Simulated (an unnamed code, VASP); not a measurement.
# Al2Cu: VASP beside the unnamed code

Contents of INCAR:

```
PREC     = Accurate       # precision mode
ENCUT    = 520            # plane-wave cutoff, eV
EDIFF    = 1E-6           # SCF threshold, eV
ISMEAR   = 0              # smearing method
SIGMA    = 0.15           # smearing width, eV
LREAL    = F              # projectors in reciprocal space
LASPH    = T              # aspherical terms in the spheres
NELM     = 100            # most SCF steps
ALGO     = Fast           # electronic algorithm
ISIF     = 2              # what is computed and relaxed
LWAVE    = F              # write WAVECAR
LCHARG   = T              # write CHGCAR
GGA      = PE             # functional
LELF     = T              # ELF
LVHAR    = T            
NBANDS   = 16             # bands
```

File KPOINTS:

```
Automatic mesh
0
Gamma
  16 16 16
```

The input POSCAR:

```
Al2Cu
1.0
   -2.0446280232      2.0446280232      3.1442140639
    2.0446280232     -2.0446280232      3.1442140639
    2.0446280232      2.0446280232     -3.1442140639
Al Cu
2 1
Direct
    0.7500000000      0.2500000000      0.5000000000
    0.2500000000      0.7500000000      0.5000000000
    0.5000000000      0.5000000000      0.0000000000
```

Input for the unnamed code:

```yaml
crystal:
  lattice:
    - [-2.0446280232, 2.0446280232, 3.1442140639]
    - [2.0446280232, -2.0446280232, 3.1442140639]
    - [2.0446280232, 2.0446280232, -3.1442140639]
  atoms:
    - { symbol: Al, position: [0.75, 0.25, 0.5] }
    - { symbol: Al, position: [0.25, 0.75, 0.5] }
    - { symbol: Cu, position: [0.5, 0.5, 0.0] }
basis:
  ecutwfc: 420
kpoints:
  mp_grid: { grid: [16, 16, 16] }
hamiltonian:
  xc: pbe
scf:
  occupations: { method: gaussian, width: 0.15 }
output:
  forces: true
  stress: true
  eigenvalues: true
```

Change from the starting cell: strain +0.0875 x Voigt [0, 0, 1, 0, 0, 0], atoms carried along.

Alike in both runs: task single point; functional PBE; k mesh 16 × 16 × 16; occupations gaussian, width 0.15 eV; no spin polarisation.

```csv
,VASP,unnamed code
version,VASP 6.6.1,unnamed code
potentials or method,"VASP PAW PBE potentials, release 64 (Al, Cu)","scalar-relativistic, plane waves, PAW"
plane-wave cutoff (eV),520,420
valence electrons in the cell,17,25
```

VASP gave:

- gap on the k mesh at the Fermi level (eV): none
- pressure (GPa): -6.4
- traceless stress, the component that is largest in VASP (GPa): -3.45

Q: Which values does the unnamed code return?

A: gap on the k mesh at the Fermi level (eV): none; pressure (GPa): -6.3; traceless stress, the component that is largest in VASP (GPa): -3.53.

A gap of «none» marks a metal or a gap that the smearing closes. The functional is the same, so the differences come from potentials, cutoffs and numerics. VASP's potentials hold 17 valence electrons a cell and the unnamed code's 25, so a difference there can come from the potentials and not from the codes.

Cost of the runs:

|  | VASP | unnamed code |
| --- | --- | --- |
| wall time | not given | 14 s |
| run on | 1 core | 1 thread |
| processor | Intel Xeon 6975P-C (Granite Rapids) | Intel Xeon Platinum 8259CL (Skylake/Cascade Lake) |
| launch command | `mpirun -np 1 vasp_std > vasp.out` | `dft run input.yaml --threads 1 --pin off --max-ram 2560MiB --backend cpu --events-out ev --progress --plain --runs-dir out` |

Each run was timed once on a host shared with other jobs, which can slow it. A run may also have computed things that aren't shown. The unnamed code was a development build. These times show the scale of the cost.
